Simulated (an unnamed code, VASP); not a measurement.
Two plane-wave programs on WC

```
CELL_PARAMETERS angstrom
2.91343 0.00000 0.00000
-1.45672 2.52311 0.00000
0.00000 0.00000 2.83541
ATOMIC_POSITIONS crystal
W 0.00000 0.00000 0.00000
C 0.66667 0.33333 0.50000
```

Alike in both runs: functional r2SCAN; k mesh 21 × 21 × 20; occupations fermi-dirac, width 0.15 eV; no spin polarisation.

The unnamed code relaxed the structure, and its values are those at the end. VASP's run is a single point on that final structure, the one shown.

|  | VASP | unnamed code |
| --- | --- | --- |
| version | VASP 6.6.1 | unnamed code |
| potentials or method | VASP PAW PBE potentials, release 64 (W_sv, C) | scalar-relativistic, plane waves, PAW |
| plane-wave cutoff (eV) | 520 | 600 |
| valence electrons in the cell | 18 | 18 |

VASP gave:

```
gap on the k mesh at the Fermi level (eV) : none
pressure (GPa)                            : 1.7
```

Question: Estimate the unnamed code's values.

Answer: gap on the k mesh at the Fermi level (eV): none; pressure (GPa): 0.0.

VASP's potentials were made for PBE, not for r2SCAN. A gap of «none» marks a metal or a gap that the smearing closes. With one functional, cell and mesh, what is left measures potentials, basis and numerics.

Neither program's run includes spin-orbit coupling.

Time and hardware:

|  | unnamed code | VASP |
| --- | --- | --- |
| wall time | 39 s | not given |
| run on | 4 threads | 1 core |
| processor | AMD EPYC 7R43 (Zen 3) | Intel Xeon 6975P-C (Granite Rapids) |
| launch command | `dft run input.yaml --threads 4 --pin off --max-ram 10240MiB --backend cpu --events-out ev --progress --plain --runs-dir out` | `mpirun -np 1 vasp_std > vasp.out` |

Each time is that of a single run on a host shared with other jobs, which can slow it. The unnamed code's time covers its whole relaxation, of 4 steps. The unnamed code was a development build. These times show the scale of the cost.
